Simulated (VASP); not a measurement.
# SiC: single point with LDA

SiC:

```
Si C
1.0
     3.05649    0.00000    0.00000
    -1.52824    2.64700    0.00000
     0.00000    0.00000    5.01557
Si C
2 2
Direct
  0.33333 0.66667 0.00458
  0.66667 0.33333 0.50458
  0.33333 0.66667 0.38042
  0.66667 0.33333 0.88042
```

| Property | Result |
| --- | --- |
| Program | VASP 6.6.1 |
| Task | single point |
| Functional | LDA |
| Potentials or basis | VASP PAW LDA potentials, release 64 (Si, C) |
| Cutoff | 600 eV |
| k mesh | 8 × 8 × 4 |
| Occupations | gaussian, width 0.01 eV |
| Spin | no spin polarisation |

- Pressure: 0.2 GPa
- Band gap on the k mesh: 2.38 eV (least direct gap 3.91 eV)

Levels at points of the mesh, in eV from the valence-band top:
```
           k point  band 5  band 6  band 7  band 8  band 9  band 10  band 11  band 12
(0.00, 0.00, 0.00)   -1.33   -0.11    0.00    0.00    4.92     6.42     6.67     6.67
(0.50, 0.00, 0.00)   -5.51   -3.37   -3.37   -1.20    2.71     4.16     6.96     7.11
(0.00, 0.00, 0.50)   -0.72   -0.72   -0.72   -0.72    6.00     6.00     7.35     7.35
(0.50, 0.00, 0.50)   -2.48   -2.48   -2.35   -2.35    3.25     3.25     5.23     5.23
```

It took 15 s on 1 thread of Intel(R) Xeon(R) Processor (Emerald Rapids), with other jobs on the host, peak memory 0.14 GiB.

A k mesh can miss the band edges. A hybrid or GW would open this gap; LDA tends to underestimate it.
